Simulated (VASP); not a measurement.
Input of a VASP 6.6.1 run:

INCAR

```
PREC = Accurate ; ENCUT = 600
EDIFF = 1E-6 ; ISMEAR = 1
SIGMA = 0.1 ; LREAL = F
LASPH = T ; NELM = 120
ALGO = Normal ; ISIF = 2
LWAVE = F ; LCHARG = F
GGA = PE ; NBANDS = 38
GGA_COMPAT = F
```

Contents of KPOINTS:

```
regular mesh
0
Gamma
  8 12 7
```

POSCAR

```
SiNi
1.0
    5.1386539929      0.0000000000      0.0000000000
    0.0000000000      3.3969072305      0.0000000000
    0.0000000000      0.0000000000      5.5991715623
Si Ni
4 4
Direct
    0.8209254980      0.7500000000      0.5858073114
    0.1790745020      0.2500000000      0.4141926886
    0.3209254980      0.7500000000      0.9141926886
    0.6790745020      0.2500000000      0.0858073114
    0.5084340059      0.2500000000      0.6885578953
    0.4915659941      0.7500000000      0.3114421047
    0.0084340059      0.2500000000      0.8114421047
    0.9915659941      0.7500000000      0.1885578953
```

Potentials or basis: VASP PAW PBE potentials, release 64 (Si, Ni).

Launch:

```bash
$ cat potpaw_PBE.64/Si/POTCAR potpaw_PBE.64/Ni/POTCAR > POTCAR
$ mpirun -np 1 vasp_std > vasp.out
```

Q: Predict the pressure.

A: -0.1 GPa.

Q: What does it give for the band gap on the k mesh?

A: Zero (bands 28 and 29 overlap by 1.82 eV).

Q: What does it give for the largest force?

A: 0.012 eV/Å.

Forces on the atoms (eV/Å):
```
Si   0.001  0.000  0.002
Si  -0.001  0.000 -0.002
Si   0.001  0.000 -0.002
Si  -0.001  0.000  0.002
Ni   0.012  0.000 -0.001
Ni  -0.012  0.000  0.001
Ni   0.012  0.000  0.001
Ni  -0.012  0.000 -0.001
```

Spin polarisation is off, so any magnetic state and its effect on volume and gap are missing.

Timing: the PBE single point behind this (8 atoms in its input) needed 12 min of wall time on one MPI rank of Intel Xeon 8259CL. The host was shared with other jobs.
